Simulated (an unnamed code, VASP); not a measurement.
Two plane-wave programs on Cu

```
CELL_PARAMETERS angstrom
-1.42342 1.42342 1.36001
1.42342 -1.42342 1.36001
1.46677 1.46677 -1.36001
ATOMIC_POSITIONS crystal
Cu 0.00000 0.00000 0.00000
```

Change from the starting cell: strain +0.0300 x Voigt [0, 0, 0, 0, 0, 1], atoms carried along.

Alike in both runs: task single point; functional PBEsol; k mesh 30 × 30 × 30; occupations gaussian, width 0.15 eV; no spin polarisation.

|  | VASP | unnamed code |
| --- | --- | --- |
| version | VASP 6.6.1 | unnamed code |
| potentials or method | VASP PAW PBE potentials, release 64 (Cu) | scalar-relativistic, plane waves, PAW |
| plane-wave cutoff (eV) | 520 | 420 |
| valence electrons in the cell | 11 | 19 |

|  | VASP | unnamed code | unnamed code less VASP |
| --- | --- | --- | --- |
| gap on the k mesh at the Fermi level (eV) | none | none | - |
| pressure (GPa) | 1.1 | 0.2 | -0.86 |
| traceless stress, the component that is largest in VASP (GPa) | -3.64 | -3.67 | -0.035 |

VASP's potentials were made for PBE, not for PBEsol. A gap of «none» marks a metal or a gap that the smearing closes. With one functional, cell and mesh, what is left measures potentials, basis and numerics. VASP's potentials hold 11 valence electrons a cell and the unnamed code's 19, so a difference there can come from the potentials and not from the codes.

Cost of the runs:

- unnamed code: 37 s of wall time on 1 thread of an Arm Neoverse V1, started by `dft run input.yaml --threads 1 --pin off --max-ram 2560MiB --backend cpu --events-out ev --progress --plain --runs-dir out`.

Each run was timed once on a shared host, so it is rough. A time includes anything else that the run computed. The unnamed code was a development build.
